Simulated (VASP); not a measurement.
A run of VASP 6.6.1:

The input INCAR:

```
PREC = Accurate ; ENCUT = 520
EDIFF = 1E-6 ; ISMEAR = 0
SIGMA = 0.05 ; LREAL = False
LASPH = True ; NELM = 120
ALGO = Normal ; ISIF = 2
LWAVE = False ; LCHARG = False
LDIPOL = True ; IDIPOL = 3
DIPOL = 0.5 0.5 0.371 ; GGA = PE
IVDW = 12 ; NBANDS = 16
GGA_COMPAT = False ; NELMDL = -8
```

The input KPOINTS:

```
regular mesh
0
Gamma
  9 9 1
```

Contents of POSCAR:

```
MgO
1.0
    3.2945171183      0.0000000000      0.0000000000
   -1.6472585592      2.8531355176      0.0000000000
    0.0000000000      0.0000000000     17.5000000000
Mg O
2 2
Direct
    0.3333333333      0.6666666667      0.2571428571
    0.6666666667      1.3333333333      0.4857142857
    0.6666666667      0.3333333333      0.2571428571
    0.3333333333      1.6666666667      0.4857142857
```

Potentials or basis: VASP PAW PBE potentials, release 64 (Mg, O).

The run is started by

```console
$ cat potpaw_PBE.64/Mg/POTCAR potpaw_PBE.64/O/POTCAR > POTCAR
$ mpirun -np 1 vasp_std > vasp.out
```

Hardware: 1 thread of Intel Xeon 8481C, with other jobs on the host.

Question: Estimate the wall time of this run.

Answer: It took 36 s on 1 thread of Intel Xeon 8481C (shared host), peak memory 0.32 GiB. Counts: scf iterations 22, k points 12.
